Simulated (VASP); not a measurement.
**TmI4: relaxation of cell and atoms with PBE**

Crystal: TmI4.

```
CELL_PARAMETERS angstrom
4.54876 -5.12545 0.00000
4.54876 5.12545 0.00000
0.00000 0.00000 5.26148
ATOMIC_POSITIONS crystal
Tm 0.50000 0.50000 0.50000
I 0.88610 0.24208 0.22333
I 0.11390 0.75792 0.22333
I 0.75792 0.11390 0.77667
I 0.24208 0.88610 0.77667
```

The cell was generated, and may not be a known phase.

```yaml
Program: VASP 6.6.1
Task: relaxation of cell and atoms
Functional: PBE
Potentials_or_basis: VASP PAW PBE potentials, release 64 (Tm_3, I), 4f in core
Cutoff: 500 eV
k_mesh: 3 × 3 × 3
Occupations: gaussian, width 0.2 eV
Spin: no spin polarisation
Dipole_correction: no
Further_INCAR_settings: ALGO = Normal; EDIFF = 1e-07; IBRION = 2; EDIFFG = -0.08; NSW = 36; ISIF = 3
```

| Property | Result |
| --- | --- |
| Relaxed volume | 65.79 Å³/atom |
| Relaxed cell | a = 7.552 Å, b = 7.552 Å, c = 7.629 Å, α = 90.00°, β = 90.00°, γ = 49.11° |
| Space group after relaxing (to 0.1 Å) | C222 (No. 21) |
| Energy gained by relaxing | 1449.8 meV/atom |
| Ionic steps | 28 |
| Pressure after relaxing | 0.0 GPa |
| Largest force after relaxing | 0.075 eV/Å |
| Band gap on the k mesh | zero (an odd number of electrons rules out a gap without spin polarisation) |

Forces in eV/Å, atoms in the order of the input:
```
Tm   0.000  0.000  0.000
I   -0.058 -0.002 -0.047
I    0.058  0.002 -0.047
I    0.058 -0.002  0.047
I   -0.058  0.002  0.047
```

Stress tensor (GPa, compression positive):
```
-0.01  0.00  0.00
 0.00 -0.19  0.00
 0.00  0.00  0.08
```

The path:
| step | energy change (eV) | largest force (eV/Å) | pressure (GPa) | volume (Å³) |
| --- | --- | --- | --- | --- |
| 1 | 0.0000 | 2.6936 | 3.96 | 245.34 |
| 2 | -2.1930 | 1.0746 | -1.93 | 288.19 |
| 3 | -2.4468 | 1.1632 | -2.46 | 300.15 |
| 4 | -2.8336 | 1.2614 | -2.90 | 323.89 |
| 5 | -5.9036 | 1.0827 | -0.28 | 286.36 |
| 6 | -6.0986 | 0.9645 | 1.14 | 277.07 |
| 7 | -6.1020 | 0.9527 | 1.79 | 273.45 |
| 8 | -6.5871 | 0.5315 | 1.27 | 295.90 |
| 9 | -6.9175 | 0.3799 | 0.88 | 328.66 |
| 10 | -7.0021 | 0.3286 | 0.21 | 391.01 |
| 11 | -7.0605 | 0.2119 | -0.34 | 402.77 |
| 12 | -7.0628 | 0.2440 | -0.45 | 405.47 |
| 13 | -7.0982 | 0.1945 | -0.38 | 402.55 |
| 14 | -7.1593 | 0.1045 | -0.22 | 394.37 |
| 15 | -7.1924 | 0.1006 | -0.04 | 375.26 |
| 16 | -7.1926 | 0.0995 | -0.04 | 376.22 |
| 17 | -7.1967 | 0.0856 | -0.07 | 374.29 |
| 18 | -7.2079 | 0.0500 | -0.14 | 368.54 |
| 19 | -7.2246 | 0.0695 | -0.29 | 357.20 |
| 20 | -7.2238 | 0.2605 | -0.51 | 335.20 |
| 21 | -7.2314 | 0.1271 | -0.37 | 348.75 |
| 22 | -7.2335 | 0.1195 | -0.35 | 347.34 |
| 23 | -7.2390 | 0.0986 | -0.29 | 343.16 |
| 24 | -7.2464 | 0.0718 | -0.16 | 334.88 |
| 25 | -7.2423 | 0.1319 | 0.17 | 318.71 |
| 26 | -7.2482 | 0.0752 | -0.06 | 329.65 |
| 27 | -7.2483 | 0.0773 | -0.05 | 328.95 |
| 28 | -7.2492 | 0.0746 | -0.04 | 328.96 |

Final structure:
```
CELL_PARAMETERS angstrom
6.86905 -3.13857 0.00000
6.86905 3.13857 0.00000
0.00000 0.00000 7.62926
ATOMIC_POSITIONS crystal
Tm 0.50000 0.50000 0.50000
I 0.88843 0.34530 0.28570
I 0.11157 0.65470 0.28570
I 0.65470 0.11157 0.71430
I 0.34530 0.88843 0.71430
```

Levels at points of the mesh, in eV from the Fermi level:
| k point | band 16 | band 17 | band 18 | band 19 | band 20 | band 21 |
| --- | --- | --- | --- | --- | --- | --- |
| (0.00, 0.00, 0.00) | -0.46 | -0.31 | -0.16 | 0.18 | 3.72 | 3.93 |

It took 11 min on 1 thread of AMD EPYC 9R45 96-Core Processor (Zen 5), with other jobs on the host, peak memory 0.31 GiB.

Caveat: the k points lie up to 0.37 Å⁻¹ apart in the final cell, too coarse for converged energies and pressures of a metal; the volume moved by over 15 % at a fixed basis, so the end points are rough; spin-orbit coupling is left out, which moves the levels of the heavy elements; this functional lacks dispersion, which binds layers or chains, so the pressure and a relaxed spacing across them are unreliable; the 4f electrons are frozen in the core, so they carry no moment and show no levels; an odd number of electrons without spin polarisation forces a metal; a magnetic or distorted state may lie lower; the run has no spin polarisation; the relaxation stopped at a loose force limit of 0.08 eV/Å, so its end isn't a converged minimum. Spin polarisation is off, so any magnetic state and its effect on volume and gap are missing.
